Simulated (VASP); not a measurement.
# MnS (Fm-3m) in VASP: further runs

Runs on MnS. Level: PBE. Tasks: single point.

Everything below comes from runs of VASP 6.6.1. Logs are shortened: lines on timing, memory, paths and dates and some standing lists are left out, and cuts for length are marked.

## (1) The cell of the first run

The structure is cubic, space group Fm-3m (No. 225). Conventional cell: a = 4.629 Å, b = 4.629 Å, c = 4.629 Å, α = 90.00°, β = 90.00°, γ = 90.00°. Within 3.1 Å of Mn (site symmetry m-3m) lie 6 S at 2.31 Å. S (site symmetry m-3m) has 6 Mn at 2.31 Å within 3.1 Å.

## (2) Single point, PBE (volume scaled by 0.960)

INCAR

```
PREC     = Accurate       # precision mode
ENCUT    = 520            # plane-wave cutoff, eV
EDIFF    = 1E-6           # SCF threshold, eV
ISMEAR   = 0              # smearing method
SIGMA    = 0.05           # smearing width, eV
LREAL    = False          # projectors in reciprocal space
LASPH    = True           # aspherical terms in the spheres
NELM     = 80             # most SCF steps
ALGO     = Normal         # electronic algorithm
ISIF     = 2              # what is computed and relaxed
LWAVE    = False          # write WAVECAR
LCHARG   = False          # write CHGCAR
GGA      = PE             # functional
NBANDS   = 16             # bands
```

KPOINTS

```
Automatic mesh
0
Gamma
  12 12 12
```

POSCAR

```
MnS
1.0
    0.0000000000      2.3142862809      2.3142862809
    2.3142862809      0.0000000000      2.3142862809
    2.3142862809      2.3142862809      0.0000000000
Mn S
1 1
Direct
    0.0000000000      0.0000000000      0.0000000000
    0.5000000000      0.5000000000      0.5000000000
```

Potentials or basis: VASP PAW PBE potentials, release 64 (Mn_pv, S).

Started as:

```
$ cat potpaw_PBE.64/Mn_pv/POTCAR potpaw_PBE.64/S/POTCAR > POTCAR
$ mpirun -np 1 vasp_std > vasp.out
```

OUTCAR:

```text
PREC = Accurate
   ENCUT = 520
   EDIFF = 1E-6
   ISMEAR = 0
   LREAL = False
   LASPH = True
   NELM = 80
   ISIF = 2
   GGA = PE

 ion  position               nearest neighbor table
   1  0.000  0.000  0.000-   2 2.31   2 2.31   2 2.31   2 2.31   2 2.31   2 2.31
   2  0.500  0.500  0.500-   1 2.31   1 2.31   1 2.31   1 2.31   1 2.31   1 2.31

  LATTYP: Found a face centered cubic cell.
 ALAT       =     4.6285725618

  Lattice vectors:

 A1 = (   0.0000000000,   2.3142862809,   2.3142862809)
 A2 = (   2.3142862809,   0.0000000000,   2.3142862809)
 A3 = (   2.3142862809,   2.3142862809,   0.0000000000)

Analysis of symmetry for initial positions (statically):
=====================================================================
 Subroutine PRICEL returns:
 Original cell was already a primitive cell.

 Routine SETGRP: Setting up the symmetry group for a
 face centered cubic supercell.

 Subroutine GETGRP returns: Found 48 space group operations
 (whereof 48 operations were pure point group operations)
 out of a pool of 48 trial point group operations.

The static configuration has the point symmetry O_h .

Analysis of symmetry for dynamics (positions and initial velocities):
=====================================================================
 Subroutine PRICEL returns:
 Original cell was already a primitive cell.

 Routine SETGRP: Setting up the symmetry group for a
 face centered cubic supercell.

 Subroutine GETGRP returns: Found 48 space group operations
 (whereof 48 operations were pure point group operations)
 out of a pool of 48 trial point group operations.

The dynamic configuration has the point symmetry O_h .

 Subroutine INISYM returns: Found 48 space group operations
 (whereof 48 operations are pure point group operations),
 and found     1 'primitive' translations

----------------------------------------------------------------------------------------

                                     Primitive cell

  volume of cell :      24.7903

  direct lattice vectors                    reciprocal lattice vectors
     0.000000000  2.314286281  2.314286281    -0.216049330  0.216049330  0.216049330
     2.314286281  0.000000000  2.314286281     0.216049330 -0.216049330  0.216049330
     2.314286281  2.314286281  0.000000000     0.216049330  0.216049330 -0.216049330

  length of vectors
     3.272895046  3.272895046  3.272895046     0.374208416  0.374208416  0.374208416

  position of ions in fractional coordinates (direct lattice)
     0.000000000  0.000000000  0.000000000
     0.500000000  0.500000000  0.500000000

  ion indices of the primitive-cell ions
   primitive index   ion index
                 1           1
                 2           2

----------------------------------------------------------------------------------------

 KPOINTS: Automatic mesh

Automatic generation of k-mesh.
 Grid dimensions read from file:
 generate k-points for:   12   12   12

 Generating k-lattice:

  Cartesian coordinates                     Fractional coordinates (reciprocal lattice)
    -0.018004111  0.018004111  0.018004111     0.083333333  0.000000000  0.000000000
     0.018004111 -0.018004111  0.018004111     0.000000000  0.083333333  0.000000000
     0.018004111  0.018004111 -0.018004111     0.000000000  0.000000000  0.083333333

  Length of vectors
     0.031184035  0.031184035  0.031184035

  Shift w.r.t. Gamma in fractional coordinates (k-lattice)
     0.000000000  0.000000000  0.000000000

 Subroutine IBZKPT returns following result:
 ===========================================

 Found     72 irreducible k-points:

 Following reciprocal coordinates:
            Coordinates               Weight
  0.000000  0.000000  0.000000      1.000000
  0.083333  0.000000  0.000000      8.000000
  0.166667  0.000000  0.000000      8.000000
  0.250000  0.000000  0.000000      8.000000
  0.333333  0.000000  0.000000      8.000000
  0.416667  0.000000  0.000000      8.000000
[... 16 lines left out ...]
  0.500000  0.166667  0.000000     24.000000
 -0.416667  0.166667  0.000000     24.000000
 [... further k-points ...]
   k-points           NKPTS =     72   k-points in BZ     NKDIM =     72   number of bands    NBANDS=     16
   number of dos      NEDOS =    301   number of ions     NIONS =      2
   total plane-waves  NPLWV =  13824
   dimension x,y,z NGX =    24 NGY =   24 NGZ =   24
   dimension x,y,z NGXF=    48 NGYF=   48 NGZF=   48
   ions per type =               1   1
   NGX,Y,Z   is equivalent  to a cutoff of  12.19, 12.19, 12.19 a.u.
   NGXF,Y,Z  is equivalent  to a cutoff of  24.38, 24.38, 24.38 a.u.
 SYSTEM =  unknown system
   PREC   = accura    normal or accurate (medium, high low for compatibility)
   ISTART =      0    job   : 0-new  1-cont  2-samecut
   ICHARG =      2    charge: 1-file 2-atom 10-const
   ISPIN  =      1    spin polarized calculation?
   LNONCOLLINEAR =      F non collinear calculations
   LSORBIT =      F    spin-orbit coupling
   LASPH  =      T    aspherical Exc in radial PAW
   ENCUT  =  520.0 eV  38.22 Ry    6.18 a.u.   6.09  6.09  6.09*2*pi/ulx,y,z
   NELM   =     80;   NELMIN=  2; NELMDL= -5     # of ELM steps
   EDIFF  = 0.1E-05   stopping-criterion for ELM
   LREAL  =      F    real-space projection
   EDIFFG = 0.1E-04   stopping-criterion for IOM
   NSW    =      0    number of steps for IOM
   IBRION =     -1    ionic relax: 0-MD 1-quasi-New 2-CG
   NFREE  =      0    steps in history (QN), initial steepest desc. (CG)
   ISIF   =      2    stress and relaxation
   ISYM   =      2    0-nonsym 1-usesym 2-fastsym
   POTIM  = 0.5000    time-step for ionic-motion
   TEBEG  =    0.0;   TEEND  =   0.0 temperature during run
   PSTRESS=    0.0 pullay stress
   NELECT =      19.0000    total number of electrons
   NUPDOWN=      -1.0000    fix difference up-down
   EMIN   =  10.00;   EMAX   =-10.00  energy-range for DOS
   EFERMI =   0.00;   METHOD = LEGACY
   ISMEAR =     0;   SIGMA  =   0.05  broadening in eV -4-tet -1-fermi 0-gaus
   EFERMI_NEDOS =   21; number of points for ismear=-14 and -15
   IALGO  =     38    algorithm
   IMIX   =      4    mixing-type and parameters
     AMIX     =   0.40;   BMIX     =  1.00
     AMIX_MAG =   1.60;   BMIX_MAG =  1.00
  volume/ion in A,a.u.               =      12.40        83.65
[... 31 lines left out ...]
 Fermi energy:        10.6057301494

 k-point     1 :       0.0000    0.0000    0.0000
  band No.  band energies     occupation
      1     -37.3685      2.00000
      2     -37.3685      2.00000
      3     -37.3685      2.00000
      4      -6.2244      2.00000
      5       8.7862      2.00000
      6       8.7862      2.00000
[... 8 lines left out ...]
     15      21.2150      0.00000
     16      21.2150      0.00000

 k-point     2 :       0.0833    0.0000    0.0000
  band No.  band energies     occupation
      1     -37.3721      2.00000
      2     -37.3690      2.00000
      3     -37.3690      2.00000
      4      -6.1115      2.00000
      5       7.7325      2.00000
      6       7.8971      2.00000
[... 8 lines left out ...]
     15      21.1707      0.00000
     16      21.1707      0.00000

 k-point     3 :       0.1667    0.0000    0.0000
  band No.  band energies     occupation
      1     -37.3818      2.00000
      2     -37.3702      2.00000
      3     -37.3702      2.00000
      4      -5.7823      2.00000
      5       6.2852      2.00000
      6       7.0358      2.00000
[... 8 lines left out ...]
     15      20.8127      0.00000
     16      20.8127      0.00000

 k-point     4 :       0.2500    0.0000    0.0000
  band No.  band energies     occupation
      1     -37.3949      2.00000
      2     -37.3720      2.00000
      3     -37.3720      2.00000
      4      -5.2701      2.00000
      5       4.7355      2.00000
      6       6.3370      2.00000
[... 8 lines left out ...]
     15      19.8188      0.00000
     16      20.9398      0.00000

 k-point     5 :       0.3333    0.0000    0.0000
  band No.  band energies     occupation
      1     -37.4081      2.00000
      2     -37.3736      2.00000
      3     -37.3736      2.00000
      4      -4.6480      2.00000
      5       3.3069      2.00000
      6       5.8237      2.00000
[... 8 lines left out ...]
     15      18.6045      0.00000
     16      22.7482      0.00000

 k-point     6 :       0.4167    0.0000    0.0000
  band No.  band energies     occupation
      1     -37.4177      2.00000
      2     -37.3749      2.00000
      3     -37.3749      2.00000
      4      -4.0716      2.00000
      5       2.2270      2.00000
      6       5.5102      2.00000
[... 8 lines left out ...]
     15      17.5985      0.00000
     16      24.4715      0.00000

 k-point     7 :       0.5000    0.0000    0.0000
  band No.  band energies     occupation
      1     -37.4211      2.00000
      2     -37.3753      2.00000
      3     -37.3753      2.00000
      4      -3.8169      2.00000
      5       1.8018      2.00000
      6       5.4049      2.00000
[... 8 lines left out ...]
     15      17.1692      0.00000
     16      24.7973      0.00000

 k-point     8 :       0.0833    0.0833    0.0000
  band No.  band energies     occupation
      1     -37.3719      2.00000
      2     -37.3699      2.00000
      3     -37.3699      2.00000
      4      -6.0750      2.00000
      5       7.2592      2.00000
      6       8.0249      2.00000
[... 8 lines left out ...]
     15      21.0717      0.00000
     16      21.0717      0.00000

 k-point     9 :       0.1667    0.0833    0.0000
  band No.  band energies     occupation
      1     -37.3791      2.00000
      2     -37.3714      2.00000
      3     -37.3707      2.00000
      4      -5.8214      2.00000
      5       6.3023      2.00000
      6       7.2429      2.00000
[... 8 lines left out ...]
     15      20.8832      0.00000
     16      20.8883      0.00000
[... 172 lines left out ...]
 k-point    19 :       0.1667    0.1667    0.0000
  band No.  band energies     occupation
      1     -37.3809      2.00000
      2     -37.3734      2.00000
      3     -37.3734      2.00000
      4      -5.6539      2.00000
      5       5.6696      2.00000
      6       7.3889      2.00000
[... 8 lines left out ...]
     15      20.1870      0.00000
     16      20.9732      0.00000

 k-point    20 :       0.2500    0.1667    0.0000
  band No.  band energies     occupation
      1     -37.3893      2.00000
      2     -37.3756      2.00000
      3     -37.3751      2.00000
      4      -5.2977      2.00000
      5       4.8843      2.00000
      6       6.7028      2.00000
[... 8 lines left out ...]
     15      19.6526      0.00000
     16      20.9309      0.00000

 k-point    21 :       0.3333    0.1667    0.0000
  band No.  band energies     occupation
      1     -37.4000      2.00000
      2     -37.3774      2.00000
      3     -37.3773      2.00000
      4      -4.7988      2.00000
      5       4.0016      2.00000
      6       5.8449      2.00000
[... 8 lines left out ...]
     15      20.1143      0.00000
     16      20.5855      0.00000

 k-point    22 :       0.4167    0.1667    0.0000
  band No.  band energies     occupation
      1     -37.4096      2.00000
      2     -37.3800      2.00000
      3     -37.3785      2.00000
      4      -4.2506      2.00000
      5       3.0905      2.00000
      6       5.2525      2.00000
[... 8 lines left out ...]
     15      19.9883      0.00000
     16      20.7455      0.00000

 k-point    23 :       0.5000    0.1667    0.0000
  band No.  band energies     occupation
      1     -37.4154      2.00000
      2     -37.3827      2.00000
      3     -37.3784      2.00000
      4      -3.8250      2.00000
      5       2.4178      2.00000
      6       4.9578      2.00000
[... 8 lines left out ...]
     15      19.3399      0.00000
     16      21.5178      0.00000

 k-point    24 :      -0.4167    0.1667    0.0000
  band No.  band energies     occupation
      1     -37.4160      2.00000
      2     -37.3844      2.00000
      3     -37.3773      2.00000
      4      -3.7435      2.00000
      5       2.2941      2.00000
      6       4.9134      2.00000
[... 8 lines left out ...]
     15      18.7999      0.00000
     16      22.0708      0.00000

 [... further k-points ...]
[... 5 lines left out ...]
  --------------------------------------------------------------------------------------
  -------------------------------------------------------------------------------------
  Total        1.0994316      1.0994316      1.0994316      0.0000000      0.0000000     -0.0000000
  in kB       71.0554762     71.0554762     71.0554762      0.0000000      0.0000000     -0.0000000
  external PRESSURE =      71.0554762 kB  Pullay stress =       0.0000000 kB

 VOLUME and BASIS-vectors are now :
 -----------------------------------------------------------------------------
  energy-cutoff  :      520.00
  volume of cell :       24.79
      direct lattice vectors                 reciprocal lattice vectors
     0.000000000  2.314286281  2.314286281    -0.216049330  0.216049330  0.216049330
     2.314286281  0.000000000  2.314286281     0.216049330 -0.216049330  0.216049330
     2.314286281  2.314286281  0.000000000     0.216049330  0.216049330 -0.216049330

 POSITION                                       TOTAL-FORCE (eV/Angst)
 -----------------------------------------------------------------------------------
      0.00000      0.00000      0.00000        -0.000000     -0.000000     -0.000000
      2.31429      2.31429      2.31429         0.000000      0.000000      0.000000
 -----------------------------------------------------------------------------------
    total drift:                                0.000000     -0.000000     -0.000000

  FREE ENERGIE OF THE ION-ELECTRON SYSTEM (eV)
  ---------------------------------------------------
  free  energy   TOTEN  =       -12.8005982302 eV

  energy  without entropy=      -12.7881805144  energy(sigma->0) =      -12.79438937
```

It took 22 s on 1 thread of Intel Xeon Platinum 8259CL at 2.50GHz (Skylake/Cascade Lake), shared host; peak memory 0.15 GiB.

What came out:

```
Free energy : -12.8006 eV
Pressure    : 7.1 GPa
```

Caveat: the cell differs from its parent crystal (volume scaled by 0.960); the run has no spin polarisation; semilocal functionals often make such compounds metallic where correlation or magnetic order opens a gap, which also shifts bond lengths.

## (3) Single point, PBE

This run uses another cell than the first one, of 12.88 Å³/atom, 1.039 times its volume.

INCAR

```
PREC = Accurate ; ENCUT = 520
EDIFF = 1E-6 ; ISMEAR = 0
SIGMA = 0.05 ; LREAL = F
LASPH = T ; NELM = 60
ALGO = Normal ; ISIF = 2
LWAVE = F ; LCHARG = F
GGA = PE ; NBANDS = 16
```

KPOINTS is that of step 2.

POSCAR

```
MnS
1.0
    0.0000000000      2.3440500000      2.3440500000
    2.3440500000      0.0000000000      2.3440500000
    2.3440500000      2.3440500000      0.0000000000
Mn S
1 1
Direct
    0.0000000000      0.0000000000      0.0000000000
    0.5000000000      0.5000000000      0.5000000000
```

Potentials or basis: VASP PAW PBE potentials, release 64 (Mn_pv, S).

Started as:

```
$ cat potpaw_PBE.64/Mn_pv/POTCAR potpaw_PBE.64/S/POTCAR > POTCAR
$ mpirun -np 1 vasp_std > vasp.out
```

Run time: 56 s. Hardware: 1 thread of Intel Xeon Platinum 8259CL at 2.50GHz (Skylake/Cascade Lake), shared host; peak memory 0.17 GiB.

It converged, with:

```
Free energy : -12.8232 eV
Pressure    : 0.6 GPa
```

Levels at points of the mesh, in eV from the Fermi level:
| k point | band 6 | band 7 | band 8 | band 9 | band 10 | band 11 | band 12 | band 13 |
| --- | --- | --- | --- | --- | --- | --- | --- | --- |
| (0.00, 0.00, 0.00) | -1.76 | -1.76 | -1.69 | -1.69 | -1.69 | -1.52 | -1.52 | 5.51 |
| (0.50, 0.00, 0.00) | -5.01 | -5.01 | -0.33 | -0.33 | 0.15 | 3.37 | 3.37 | 3.69 |
| (0.50, 0.50, 0.00) | -3.96 | -3.96 | -3.11 | -0.93 | 0.00 | 0.00 | 0.68 | 3.02 |

Caveat: the run has no spin polarisation; semilocal functionals often make such compounds metallic where correlation or magnetic order opens a gap, which also shifts bond lengths. Spin polarisation is off, so any magnetic state and its effect on volume and gap are missing.

## (4) Single point, PBE

This run uses another cell than the first one, of 12.91 Å³/atom, 1.042 times its volume.

INCAR

```
PREC = Accurate
ENCUT = 520
EDIFF = 1E-6
ISMEAR = 0
SIGMA = 0.05
LREAL = F
LASPH = T
NELM = 60
ALGO = Normal
ISIF = 2
LWAVE = F
LCHARG = F
GGA = PE
NBANDS = 16
```

KPOINTS

```
regular mesh
0
Gamma
  12 12 12
```

POSCAR

```
MnS
1.0
    0.0000000000      2.3459927727      2.3459927727
    2.3459927727      0.0000000000      2.3459927727
    2.3459927727      2.3459927727      0.0000000000
Mn S
1 1
Direct
    0.0000000000      0.0000000000      0.0000000000
    0.5000000000      0.5000000000      0.5000000000
```

Started as:

```
$ cat potpaw_PBE.64/Mn_pv/POTCAR potpaw_PBE.64/S/POTCAR > POTCAR
$ mpirun -np 1 vasp_std > vasp.out
```

Wall time 43 s (1 thread of Intel Xeon Platinum 8259CL at 2.50GHz (Skylake/Cascade Lake), shared host); peak memory 0.17 GiB.

Results (log left out):

* Free energy: -12.8233 eV
* Pressure: 0.2 GPa

Levels at points of the mesh, in eV from the Fermi level:
| k point | band 7 | band 8 | band 9 | band 10 | band 11 | band 12 |
| --- | --- | --- | --- | --- | --- | --- |
| (0.00, 0.00, 0.00) | -1.76 | -1.68 | -1.68 | -1.68 | -1.51 | -1.51 |
| (0.50, 0.00, 0.00) | -5.00 | -0.33 | -0.33 | 0.15 | 3.35 | 3.35 |
| (0.50, 0.50, 0.00) | -3.96 | -3.09 | -0.92 | 0.00 | 0.00 | 0.67 |

Caveat: the run has no spin polarisation; semilocal functionals often make such compounds metallic where correlation or magnetic order opens a gap, which also shifts bond lengths. Spin polarisation is off, so any magnetic state and its effect on volume and gap are missing.

## (5) Single point, PBE (volume scaled by 0.980)

INCAR

```
SYSTEM = MnS
PREC = Accurate ; ENCUT = 520
EDIFF = 1E-7 ; ISMEAR = 0
SIGMA = 0.05 ; LREAL = .False.
LASPH = .True. ; NELM = 100
ALGO = Normal ; ISIF = 2
LWAVE = .False. ; LCHARG = .False.
GGA = PE ; NBANDS = 16
```

KPOINTS

```
regular mesh
0
Gamma
  12 12 12
  0 0 0
```

POSCAR

```
MnS
1.0
    0.0000000000      2.3302473803      2.3302473803
    2.3302473803      0.0000000000      2.3302473803
    2.3302473803      2.3302473803      0.0000000000
Mn S
1 1
Direct
    0.0000000000      0.0000000000      0.0000000000
    0.5000000000      0.5000000000      0.5000000000
```

Started as:

```
$ cat potpaw_PBE.64/Mn_pv/POTCAR potpaw_PBE.64/S/POTCAR > POTCAR
$ mpirun -np 1 vasp_std > vasp.out
```

It took 45 s on 1 thread of Intel Xeon Platinum 8259CL at 2.50GHz (Skylake/Cascade Lake), shared host; peak memory 0.17 GiB.

It converged, with:

- Free energy: -12.8176 eV
- Pressure: 3.4 GPa

Levels at points of the mesh, in eV from the Fermi level:
```csv
k point,band 5,band 6,band 7,band 8,band 9,band 10,band 11,band 12,band 13,band 14
"(0.00, 0.00, 0.00)",-1.76,-1.76,-1.76,-1.75,-1.75,-1.75,-1.57,-1.57,5.72,10.53
"(0.50, 0.00, 0.00)",-8.65,-5.10,-5.10,-0.34,-0.34,0.16,3.46,3.46,3.70,6.54
"(0.50, 0.50, 0.00)",-7.41,-4.01,-4.01,-3.21,-0.96,0.00,0.00,0.70,3.10,7.53
```

Caveat: the cell differs from its parent crystal (volume scaled by 0.980); the run has no spin polarisation; semilocal functionals often make such compounds metallic where correlation or magnetic order opens a gap, which also shifts bond lengths.

## (6) Summary

| cell | gap on the mesh (eV) | pressure (GPa) |
| --- | --- | --- |
| a = 3.273 Å, angles 60.0°, 2 atoms | none | 7.1 |
| a = 3.315 Å, angles 60.0°, 2 atoms | none | 0.6 |
| a = 3.318 Å, angles 60.0°, 2 atoms | none | 0.2 |
| a = 3.295 Å, angles 60.0°, 2 atoms | none | 3.4 |

Alike in all rows: task single point; level PBE; potentials or basis VASP PAW PBE potentials, release 64 (Mn_pv, S); no spin polarisation; k mesh 12 × 12 × 12; cutoff (eV) 520; smearing gaussian 0.05 eV.

Caveats: the run has no spin polarisation; semilocal functionals often make such compounds metallic where correlation or magnetic order opens a gap, which also shifts bond lengths.

Absolute energies hang on the potentials; compare differences alone.
